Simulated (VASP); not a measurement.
# Fe (Im-3m) in VASP: further runs

Fe is run at these levels: PBE; tasks: single point.

Everything below comes from runs of VASP 6.6.1. Logs are shortened: lines on timing, memory, paths and dates and some standing lists are left out, and cuts for length are marked.

**1. The cell of the first run**

Symmetry: Im-3m, No. 229, cubic system. Conventional cell: a = 2.754 Å, b = 2.754 Å, c = 2.754 Å, α = 90.00°, β = 90.00°, γ = 90.00°. Fe (site symmetry m-3m) has 14 Fe at 2.38 to 2.75 Å within 3.2 Å.

**2. Single point, PBE, collinear spin, ferromagnetic start (10.44 Å³/atom)**

INCAR reads:

```
  PREC = Accurate
  ENCUT = 600
  EDIFF = 1E-6
  ISMEAR = -1
  SIGMA = 0.05
  LREAL = F
  LASPH = T
  NELM = 200
  ALGO = Normal
  ISIF = 2
  LWAVE = F
  LCHARG = T
  ISPIN = 2
  MAGMOM = 2.138 2.138
  LORBIT = 11
  LMAXMIX = 4
  GGA = PE
  LELF = T
  LVHAR = T
  NBANDS = 19
  GGA_COMPAT = F
```

KPOINTS reads:

```
regular mesh
0
Gamma
  18 18 18
```

POSCAR reads:

```
Fe
1.0
    2.7537754497      0.0000000000      0.0000000000
    0.0000000000      2.7537754497      0.0000000000
    0.0000000000      0.0000000000      2.7537754497
Fe
2
Direct
    0.0000000000      0.0000000000      0.0000000000
    0.5000000000      0.5000000000      0.5000000000
```

Potentials or basis: VASP PAW PBE potentials, release 64 (Fe).

On the command line:

```sh
$ cat potpaw_PBE.64/Fe/POTCAR > POTCAR
$ mpirun -np 1 vasp_std > vasp.out
```

OUTCAR:

```text
PREC = Accurate
   ENCUT = 600
   EDIFF = 1E-6
   ISMEAR = -1
   LREAL = F
   LASPH = T
   NELM = 200
   ISIF = 2
   ISPIN = 2
   LORBIT = 11
   GGA = PE

 ion  position               nearest neighbor table
   1  0.000  0.000  0.000-   2 2.38   2 2.38   2 2.38   2 2.38   2 2.38   2 2.38   2 2.38   2 2.38

   2  0.500  0.500  0.500-   1 2.38   1 2.38   1 2.38   1 2.38   1 2.38   1 2.38   1 2.38   1 2.38

  LATTYP: Found a simple cubic cell.
 ALAT       =     2.7537754497

  Lattice vectors:

 A1 = (   2.7537754497,   0.0000000000,   0.0000000000)
 A2 = (   0.0000000000,   2.7537754497,   0.0000000000)
 A3 = (   0.0000000000,   0.0000000000,   2.7537754497)

Analysis of symmetry for initial positions (statically):
=====================================================================
 Subroutine PRICEL returns following result:

  LATTYP: Found a body centered cubic cell.
 ALAT       =     2.7537754497
[... 12 lines left out ...]
 Subroutine GETGRP returns: Found 48 space group operations
 (whereof 48 operations were pure point group operations)
 out of a pool of 48 trial point group operations.

The static configuration has the point symmetry O_h .

Analysis of symmetry for dynamics (positions and initial velocities):
=====================================================================
 Subroutine PRICEL returns following result:

  LATTYP: Found a body centered cubic cell.
 ALAT       =     2.7537754497
[... 12 lines left out ...]
 Subroutine GETGRP returns: Found 48 space group operations
 (whereof 48 operations were pure point group operations)
 out of a pool of 48 trial point group operations.

The dynamic configuration has the point symmetry O_h .

Analysis of structural, dynamic, and magnetic symmetry:
=====================================================================
 Subroutine PRICEL returns following result:

  LATTYP: Found a body centered cubic cell.
 ALAT       =     2.7537754497
[... 12 lines left out ...]
 Subroutine GETGRP returns: Found 48 space group operations
 (whereof 48 operations were pure point group operations)
 out of a pool of 48 trial point group operations.

The overall configuration has the point symmetry O_h .

 Subroutine INISYM returns: Found 48 space group operations
 (whereof 48 operations are pure point group operations),
 and found     2 'primitive' translations

----------------------------------------------------------------------------------------
[... 110 lines left out ...]
     AMIX     =   0.40;   BMIX     =  1.00
     AMIX_MAG =   1.60;   BMIX_MAG =  1.00
  volume/ion in A,a.u.               =      10.44        70.46
  Fermi-wavevector in a.u.,A,eV,Ry     =   1.498027  2.830861 30.532628  2.244085
  Thomas-Fermi vector in A             =   2.609839
   LORBIT       =     11    0 simple, 1 ext, 2 COOP (PROOUT), +10 PAW based schemes
   GGA     = PE    functional components
   LHFCALC =     F    Hartree Fock is set to
   AEXX    =    0.0000 exact exchange contribution
   IVDW    =     0    specifies the selected vdW correction
   LEPSILON=     F    determine dielectric tensor
   LRPA    =     F    only Hartree local field effects (RPA)
 spin polarized calculation
  energy-cutoff  :      600.00
  volume of cell :       20.88
 maximum number of plane-waves:       739
 NGX is ok and might be reduce to    24

 number of electron      15.9999992 magnetization       4.1188423

 Free energy of the ion-electron system (eV)
  ---------------------------------------------------
  ext. energy  EPLUGINS =         0.00000000
  ---------------------------------------------------
  free energy    TOTEN  =       -16.39198469 eV

  energy without entropy =      -16.37678720  energy(sigma->0) =      -16.38438594

 E-fermi :   6.7802     XC(G=0): -13.6041

 val. band max:        6.7665768711   @ k =   0.2222   0.2222   0.0000
 cond. band min:       6.7809248682   @ k =   0.2778   0.1667   0.0000
 fundamental gap:      0.0143479971
 Fermi energy:         6.7801607743

 spin component 1

 k-point     1 :       0.0000    0.0000    0.0000
  band No.  band energies     occupation
      1      -2.2117      1.00000
      2       1.3621      1.00000
      3       1.3621      1.00000
      4       4.2763      1.00000
      5       4.2764      1.00000
      6       4.2764      1.00000
[... 517 lines left out ...]
     18      28.5668      0.00000
     19      29.2061      0.00000

 [... further k-points ...]

 spin component 2

 k-point     1 :       0.0000    0.0000    0.0000
  band No.  band energies     occupation
      1      -2.0169      1.00000
      2       3.0965      1.00000
      3       3.0966      1.00000
      4       6.0346      1.00000
      5       6.0347      1.00000
      6       6.0347      1.00000
[... 517 lines left out ...]
     18      28.8752      0.00000
     19      29.7111      0.00000

 [... further k-points ...]

------------------------ aborting loop because EDIFF is reached ----------------------------------------

  FORCE on cell =-STRESS in cart. coord.  units (eV):
  Direction    XX          YY          ZZ          XY          YZ          ZX
  --------------------------------------------------------------------------------------
  -------------------------------------------------------------------------------------
  Total        2.5551870      2.5551870      2.5551870      0.0000000      0.0000000      0.0000000
  in kB      196.0413575    196.0413575    196.0413575      0.0000000      0.0000000      0.0000000
  external PRESSURE =     196.0413575 kB  Pullay stress =       0.0000000 kB

 VOLUME and BASIS-vectors are now :
 -----------------------------------------------------------------------------
  energy-cutoff  :      600.00
  volume of cell :       20.88
      direct lattice vectors                 reciprocal lattice vectors
     2.753775450  0.000000000  0.000000000     0.363137815  0.000000000  0.000000000
     0.000000000  2.753775450  0.000000000     0.000000000  0.363137815  0.000000000
     0.000000000  0.000000000  2.753775450     0.000000000  0.000000000  0.363137815

 POSITION                                       TOTAL-FORCE (eV/Angst)
 -----------------------------------------------------------------------------------
      0.00000      0.00000      0.00000        -0.000000      0.000000      0.000000
      1.37689      1.37689      1.37689         0.000000     -0.000000     -0.000000
 -----------------------------------------------------------------------------------
    total drift:                                0.000000      0.000000     -0.000000

  FREE ENERGIE OF THE ION-ELECTRON SYSTEM (eV)
  ---------------------------------------------------
  free  energy   TOTEN  =       -16.3919846917 eV

  energy  without entropy=      -16.3767871962  energy(sigma->0) =      -16.38438594

 total charge

# of ion       s       p       d       tot
------------------------------------------
    1        0.526   0.622   6.310   7.459
    2        0.526   0.622   6.310   7.459
--------------------------------------------------
tot          1.052   1.245  12.621  14.918

 magnetization (x)

# of ion       s       p       d       tot
------------------------------------------
    1       -0.012  -0.053   2.105   2.040
    2       -0.012  -0.053   2.105   2.040
--------------------------------------------------
tot         -0.023  -0.106   4.210   4.080
```

OSZICAR:

```text
N       E                     dE             d eps       ncg     rms          rms(c)
DAV:   1     0.816148914606E+02    0.81615E+02   -0.79671E+03 18176   0.122E+03
DAV:   2    -0.144614990599E+02   -0.96076E+02   -0.84755E+02 16804   0.216E+02
DAV:   3    -0.183863096823E+02   -0.39248E+01   -0.37374E+01 18258   0.547E+01
DAV:   4    -0.184189979647E+02   -0.32688E-01   -0.32668E-01 18545   0.469E+00
DAV:   5    -0.184193297148E+02   -0.33175E-03   -0.33174E-03 18668   0.441E-01    0.176E+01
DAV:   6    -0.164837956691E+02    0.19355E+01   -0.62571E+00 18273   0.526E+01    0.651E+00
DAV:   7    -0.164194361459E+02    0.64360E-01   -0.49261E-01 19638   0.123E+01    0.446E+00
DAV:   8    -0.164069541764E+02    0.12482E-01   -0.11189E-02 20212   0.853E-01    0.219E+00
DAV:   9    -0.163911965285E+02    0.15758E-01   -0.48275E-03 23331   0.654E-01    0.526E-01
DAV:  10    -0.163919732372E+02   -0.77671E-03   -0.14234E-03 23369   0.449E-01    0.218E-01
DAV:  11    -0.163919825084E+02   -0.92712E-05   -0.18643E-04 21412   0.184E-01    0.361E-02
DAV:  12    -0.163919843416E+02   -0.18332E-05   -0.88527E-06 20036   0.393E-02    0.179E-02
DAV:  13    -0.163919846917E+02   -0.35012E-06   -0.17909E-06 15354   0.134E-02
   1 F= -.16391985E+02 E0= -.16384386E+02  d E =-.151975E-01  mag=     4.1167
```

It took 2.4 min on 1 thread of Oxide Virtual Turin-like, shared host; peak memory 0.23 GiB.

Results:

| Quantity | Value |
| --- | --- |
| Free energy | -16.3920 eV |
| Pressure | 19.6 GPa |
| Net moment | 4.12 μB per cell |
| Site moments | Fe +2.04 μB |
| Valence electrons inside the program's atomic spheres | Fe 7.46 |

Levels at points of the mesh, in eV from the Fermi level:
Spin up:
| k point | band 8 | band 9 | band 10 | band 11 | band 12 | band 13 |
| --- | --- | --- | --- | --- | --- | --- |
| (0.00, 0.00, 0.00) | -1.13 | 0.25 | 0.25 | 0.25 | 10.51 | 10.51 |
| (0.50, 0.00, 0.00) | -2.01 | -1.16 | -1.16 | 0.35 | 0.35 | 18.19 |
| (0.50, 0.50, 0.00) | -0.90 | 0.45 | 0.45 | 0.56 | 0.56 | 8.12 |
| (0.50, 0.50, 0.50) | -0.86 | -0.86 | -0.86 | 9.21 | 9.21 | 9.21 |
Spin down:
| k point | band 2 | band 3 | band 4 | band 5 | band 6 | band 7 | band 8 | band 9 | band 10 | band 11 |
| --- | --- | --- | --- | --- | --- | --- | --- | --- | --- | --- |
| (0.00, 0.00, 0.00) | -3.68 | -3.68 | -0.75 | -0.75 | -0.75 | 1.53 | 1.53 | 2.27 | 2.27 | 2.27 |
| (0.50, 0.00, 0.00) | -4.42 | -1.20 | -1.20 | -0.31 | -0.31 | -0.31 | -0.31 | 0.71 | 0.71 | 2.62 |
| (0.50, 0.50, 0.00) | -4.23 | -2.17 | -2.17 | 0.60 | 0.60 | 1.38 | 1.38 | 1.82 | 1.82 | 2.61 |
| (0.50, 0.50, 0.50) | -2.28 | -2.28 | -2.28 | -2.28 | -2.28 | 1.88 | 1.88 | 1.88 | 1.88 | 10.08 |

Caveat: the cell stands under pressure.

[end of part 1 of 2]
